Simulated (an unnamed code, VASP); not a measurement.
**Two plane-wave programs on MoW3**

```
CELL_PARAMETERS angstrom
3.17771 0.00000 0.00000
0.00000 3.17771 0.00000
0.00000 0.00000 6.35665
ATOMIC_POSITIONS crystal
Mo 0.00000 0.00000 0.00000
W 0.50000 0.50000 0.24909
W 0.00000 0.00000 0.50000
W 0.50000 0.50000 0.75091
```

Alike in both runs: task single point; functional r2SCAN; k mesh 12 × 12 × 6; occupations gaussian, width 0.1 eV; no spin polarisation.

|  | VASP | unnamed code |
| --- | --- | --- |
| version | VASP 6.6.1 | unnamed code |
| potentials or method | VASP PAW PBE potentials, release 64 (Mo_sv, W_sv) | scalar-relativistic, plane waves, PAW |
| plane-wave cutoff (eV) | 550 | 500 |
| valence electrons in the cell | 56 | 56 |

VASP gave:

```
gap on the k mesh at the Fermi level (eV) : none
pressure (GPa)                            : -2.7
rms of the force components (eV/Å)        : 0.009
```

Problem. Estimate the unnamed code's values.

Solution. gap on the k mesh at the Fermi level (eV): none; pressure (GPa): -3.9; rms of the force components (eV/Å): 0.011.

VASP's potentials were made for PBE, not for r2SCAN. Atom by atom the forces differ by 0.002 eV/Å (rms over components). A gap of «none» marks a metal or a gap that the smearing closes. The functional is the same, so the differences come from potentials, cutoffs and numerics.

Spin-orbit coupling is off throughout.

Time and hardware:

|  | VASP | unnamed code |
| --- | --- | --- |
| wall time | not given | 28 s |
| run on | 1 core | 1 thread |
| processor | virtual AMD Turin | Arm Neoverse V1 |
| launch command | `mpirun -np 1 vasp_std > vasp.out` | `dft run input.yaml --threads 1 --pin off --max-ram 2560MiB --backend cpu --events-out ev --progress --plain --runs-dir out` |

Each run was timed once on a shared host, so it is rough. A time includes anything else that the run computed. The unnamed code was a development build.
